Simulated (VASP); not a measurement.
# Cu (P6_3/mmc) in VASP: elastic constants with PBEsol

Aim: the elastic constants of Cu with PBEsol.

All numbers are computed with VASP 6.6.1; they aren't measurements. Logs are shortened: lines on timing, memory, paths and dates and some standing lists are left out, and cuts for length are marked.

### Step 1. The cell of the first run

It takes space group P6_3/mmc (No. 194, hexagonal). Conventional cell: a = 2.456 Å, b = 2.456 Å, c = 4.026 Å, α = 90.00°, β = 90.00°, γ = 120.00°. Cu (site symmetry -6m2) has 12 Cu at 2.46 Å within 3.2 Å.

### Step 2. Elastic constants, PBEsol

File INCAR:

```
SYSTEM = Cu
ALGO = Normal
EDIFF = 1E-8
ENCUT = 600
GGA = PS
IBRION = 6
ISIF = 3
ISMEAR = -1
LASPH = .TRUE.
LCHARG = .FALSE.
LREAL = .FALSE.
LWAVE = .FALSE.
NBANDS = 18
NELM = 100
NFREE = 2
NSW = 1
POTIM = 0.015
PREC = Accurate
SIGMA = 0.15
```

File KPOINTS:

```
k-points
0
G
  18 18 10
  0 0 0
```

File POSCAR:

```
Cu
1.0
    2.4557656680      0.0000000000      0.0000000000
   -1.2278828340      2.1267554542      0.0000000000
    0.0000000000      0.0000000000      4.0263313076
Cu
2
Direct
    0.3333333333      0.6666666667      0.2500000000
    0.6666666667      0.3333333333      0.7500000000
```

Potentials or basis: VASP PAW PBE potentials, release 64 (Cu).

The run is started by

```console
$ cat potpaw_PBE.64/Cu/POTCAR > POTCAR
$ mpirun -np 1 vasp_std > vasp.out
```

OUTCAR:

```text
SYSTEM = Cu
   EDIFF = 1E-8
   ENCUT = 600
   GGA = PS
   IBRION = 6
   ISIF = 3
   ISMEAR = -1
   LASPH = .TRUE.
   LREAL = .FALSE.
   NELM = 100
   NFREE = 2
   NSW = 1
   POTIM = 0.015
   PREC = Accurate

 ion  position               nearest neighbor table
   1  0.333  0.667  0.250-   2 2.46   2 2.46   2 2.46   2 2.46   2 2.46   2 2.46
   2  0.667  0.333  0.750-   1 2.46   1 2.46   1 2.46   1 2.46   1 2.46   1 2.46

  LATTYP: Found a hexagonal cell.
 ALAT       =     2.4557656680
 C/A-ratio  =     1.6395421436

  Lattice vectors:

 A1 = (   2.4557656680,   0.0000000000,   0.0000000000)
 A2 = (  -1.2278828340,   2.1267554542,   0.0000000000)
 A3 = (   0.0000000000,   0.0000000000,   4.0263313076)

Analysis of symmetry for initial positions (statically):
=====================================================================
 Subroutine PRICEL returns:
 Original cell was already a primitive cell.

 Routine SETGRP: Setting up the symmetry group for a
 hexagonal supercell.

 Subroutine GETGRP returns: Found 24 space group operations
 (whereof 12 operations were pure point group operations)
 out of a pool of 24 trial point group operations.

The static configuration has the point symmetry D_3d.
 The point group associated with its full space group is D_6h.

Analysis of symmetry for dynamics (positions and initial velocities):
=====================================================================
 Subroutine PRICEL returns:
 Original cell was already a primitive cell.

 Routine SETGRP: Setting up the symmetry group for a
 hexagonal supercell.

 Subroutine GETGRP returns: Found 24 space group operations
 (whereof 12 operations were pure point group operations)
 out of a pool of 24 trial point group operations.

The dynamic configuration has the point symmetry D_3d.
 The point group associated with its full space group is D_6h.

 Subroutine INISYM returns: Found 24 space group operations
 (whereof 12 operations are pure point group operations),
 and found     1 'primitive' translations

----------------------------------------------------------------------------------------

                                     Primitive cell

  volume of cell :      21.0288

  direct lattice vectors                    reciprocal lattice vectors
     2.455765668  0.000000000  0.000000000     0.407204976  0.235099903  0.000000000
    -1.227882834  2.126755454  0.000000000     0.000000000  0.470199805  0.000000000
     0.000000000  0.000000000  4.026331308     0.000000000  0.000000000  0.248365056

  length of vectors
     2.455765668  2.455765668  4.026331308     0.470199805  0.470199805  0.248365056

  position of ions in fractional coordinates (direct lattice)
     0.333333333  0.666666667  0.250000000
     0.666666667  0.333333333  0.750000000

  ion indices of the primitive-cell ions
   primitive index   ion index
                 1           1
                 2           2

----------------------------------------------------------------------------------------

 KPOINTS: k-points

Automatic generation of k-mesh.
 Grid dimensions read from file:
 generate k-points for:   18   18   10
[... 104 lines left out ...]

 number of electron      22.0000005 magnetization

 Free energy of the ion-electron system (eV)
  ---------------------------------------------------
  ext. energy  EPLUGINS =         0.00000000
  ---------------------------------------------------
  free energy    TOTEN  =        -8.54296127 eV

  energy without entropy =       -8.49550343  energy(sigma->0) =       -8.51923235

------------------------ aborting loop because EDIFF is reached ----------------------------------------

  FORCE on cell =-STRESS in cart. coord.  units (eV):
  Direction    XX          YY          ZZ          XY          YZ          ZX
  --------------------------------------------------------------------------------------
  -------------------------------------------------------------------------------------
  Total        2.0768804      2.0768804      2.0686874      0.0000000      0.0000000      0.0000000
  in kB      158.2370191    158.2370191    157.6127945      0.0000000      0.0000000      0.0000000
  external PRESSURE =     158.0289442 kB  Pullay stress =       0.0000000 kB
[... 89 lines left out ...]
  FREE ENERGIE OF THE ION-ELECTRON SYSTEM (eV)
  ---------------------------------------------------
  free  energy   TOTEN  =        -8.5061109272 eV

  energy  without entropy=       -8.4586860480  energy(sigma->0) =       -8.48239849

[... ionic steps 4 to 14 ...]

--------------------------------------- Ionic step       15  -------------------------------------------

 number of electron      22.0000003 magnetization

------------------------ aborting loop because EDIFF is reached ----------------------------------------
[... 67 lines left out ...]
--------------------------------------- Ionic step       17  -------------------------------------------

 number of electron      22.0000007 magnetization

 Free energy of the ion-electron system (eV)
  ---------------------------------------------------
  ext. energy  EPLUGINS =         0.00000000
  ---------------------------------------------------
  free energy    TOTEN  =        -8.54171794 eV

  energy without entropy =       -8.49427134  energy(sigma->0) =       -8.51799464

 E-fermi :   8.9049     XC(G=0): -13.6016

 val. band max:        8.8901148270   @ k =   0.2222   0.2222   0.5000
 cond. band min:       8.9052444423   @ k =   0.4444  -0.0000   0.5000
 fundamental gap:      0.0151296153
 Fermi energy:         8.9048867577

 k-point     1 :       0.0000    0.0000    0.0000
  band No.  band energies     occupation
      1      -1.3872      2.00000
      2       3.1161      2.00000
      3       5.4873      2.00000
      4       5.5739      2.00000
      5       5.5739      2.00000
      6       5.8214      2.00000
[... 481 lines left out ...]
      5       5.4243      2.00000
      6       5.5978      2.00000
[... 10 lines left out ...]
     17      22.3119      0.00000
     18      28.7808      0.00000

 [... further k-points ...]
[... 5 lines left out ...]
  --------------------------------------------------------------------------------------
  -------------------------------------------------------------------------------------
  Total        2.0805414      2.0805414      2.0767545      0.0000000      0.0000000      0.0000000
  in kB      158.5159429    158.5159429    158.2274218      0.0000000      0.0000000      0.0000000
  external PRESSURE =     158.4197692 kB  Pullay stress =       0.0000000 kB
[... 17 lines left out ...]
  FREE ENERGIE OF THE ION-ELECTRON SYSTEM (eV)
  ---------------------------------------------------
  free  energy   TOTEN  =        -8.5417179375 eV

  energy  without entropy=       -8.4942713443  energy(sigma->0) =       -8.51799464

 INTERNAL STRAIN TENSORS FROM STRAINED CELLS
 ============================================

 INTERNAL STRAIN TENSOR FOR ION    1 for displacements in x,y,z  (eV/Angst):
          X           Y           Z          XY          YZ          ZX
  --------------------------------------------------------------------------------
  x    -0.00000     0.00000     0.00000    -2.49914     0.00000    -0.00000
  y    -2.48849     2.48709    -0.00000    -0.00005    -0.00002     0.00018
  z    -0.00000    -0.00000     0.00000     0.00000     0.00114    -0.00000

 INTERNAL STRAIN TENSORS FROM DISPLACED ATOMS
 ============================================

 INTERNAL STRAIN TENSOR FOR ION    1 for displacements in x,y,z  (eV/Angst):
          X           Y           Z          XY          YZ          ZX
  --------------------------------------------------------------------------------
  x     0.00000     0.00000     0.00000    -2.50114     0.00000     0.00000
  y    -2.50114     2.50114    -0.00000    -0.00000     0.00000     0.00000
  z     0.00000     0.00000     0.00000     0.00000     0.00000     0.00000

 INTERNAL STRAIN TENSOR FOR ION    2 for displacements in x,y,z  (eV/Angst):
          X           Y           Z          XY          YZ          ZX
  --------------------------------------------------------------------------------
  x     0.00000     0.00000     0.00000     2.50114     0.00000     0.00000
  y     2.50114    -2.50114     0.00000     0.00000     0.00000     0.00000
  z    -0.00000    -0.00000    -0.00000     0.00000    -0.00000     0.00000

 Eigenvectors and eigenvalues of the dynamical matrix
 ----------------------------------------------------

   1 f  =    9.230097 THz    57.994412 2PiTHz  307.882909 cm-1    38.172599 meV
             X         Y         Z           dx          dy          dz
     -0.000000  1.417837  1.006583     0.000000    0.000000    0.707107
      1.227883  0.708918  3.019748     0.000000   -0.000000   -0.707107
[... 16 lines left out ...]
   5 f  =    0.000000 THz     0.000000 2PiTHz    0.000000 cm-1     0.000000 meV
             X         Y         Z           dx          dy          dz
     -0.000000  1.417837  1.006583     0.707107    0.000000    0.000000
      1.227883  0.708918  3.019748     0.707107    0.000000    0.000000

   6 f/i=    0.000000 THz     0.000000 2PiTHz    0.000002 cm-1     0.000000 meV
             X         Y         Z           dx          dy          dz
     -0.000000  1.417837  1.006583     0.000000    0.680787    0.191125
      1.227883  0.708918  3.019748     0.000000    0.680787    0.191125

--------------------------------------------------------------------------------------------------------

 ELASTIC MODULI CONTR FROM IONIC RELAXATION (kBar)
 Direction    XX          YY          ZZ          XY          YZ          ZX
 --------------------------------------------------------------------------------
 XX        -252.6479    252.6479     -0.0000      0.0000     -0.0000      0.0000
 YY         252.6479   -252.6479      0.0000     -0.0000      0.0000      0.0000
 ZZ          -0.0000      0.0000     -0.0000      0.0000     -0.0000      0.0000
 XY           0.0000     -0.0000      0.0000   -252.6479      0.0000      0.0000
 YZ          -0.0000      0.0000     -0.0000      0.0000     -0.0000      0.0000
 ZX           0.0000      0.0000      0.0000      0.0000      0.0000      0.0000
 --------------------------------------------------------------------------------

 TOTAL ELASTIC MODULI (kBar)
 Direction    XX          YY          ZZ          XY          YZ          ZX
 --------------------------------------------------------------------------------
 XX        3306.0589   2015.3219   1353.8971      0.0000     -0.0000      0.0000
 YY        2015.3219   3306.0589   1353.8971     -0.0000      0.0000      0.0000
 ZZ        1353.8971   1353.8971   3916.5525      0.0000     -0.0000      0.0000
 XY           0.0000     -0.0000      0.0000    645.3685      0.0000      0.0000
 YZ          -0.0000      0.0000     -0.0000      0.0000    593.8781      0.0000
 ZX           0.0000      0.0000      0.0000     -0.0000      0.0000    593.8783
 --------------------------------------------------------------------------------
```

Wall time 21 min (1 thread of Intel Xeon 6975P-C (Granite Rapids), shared host); peak memory 0.74 GiB.

Results:

- Voigt bulk modulus: 238 GPa
- Highest phonon frequency at Γ: 308 cm⁻¹

Phonon frequencies in cm⁻¹ (negative: imaginary):
```
              q point        frequencies
(0.000, 0.000, 0.000)  0 0 0 127 127 308
```

Elastic tensor in Voigt notation (GPa, in the Cartesian axes of the cell as first typed):
```
346 217 151   0   0   0
217 346 151   0   0   0
151 151 407   0   0   0
  0   0   0  59   0   0
  0   0   0   0  59   0
  0   0   0   0   0  65
```

Clamped-ion elastic tensor (GPa):
```
372 192 151   0   0   0
192 372 151   0   0   0
151 151 407   0   0   0
  0   0   0  59   0   0
  0   0   0   0  59   0
  0   0   0   0   0  90
```

Pressure term: the cell is under a pressure of 15.8 GPa, the mean of the first three numbers on the first "in kB" line of OUTCAR. By the convention of its IBRION = 6 tables, VASP leaves the pressure out of the nine constants of the upper-left block (C11, C12, …, C33). The slopes of stress against strain, which give the moduli and decide stability, include it. So 15.8 GPa was added to those nine, and the others, such as C44, are unchanged. That makes C11 346 GPa in place of 331, and the Voigt bulk modulus 238 GPa in place of 222. The table in the OUTCAR excerpt is as VASP printed it.

Caveat: the cell is under stress, which shifts elastic constants; the PAW data sets were made with another functional, which shifts forces and pressure a little.
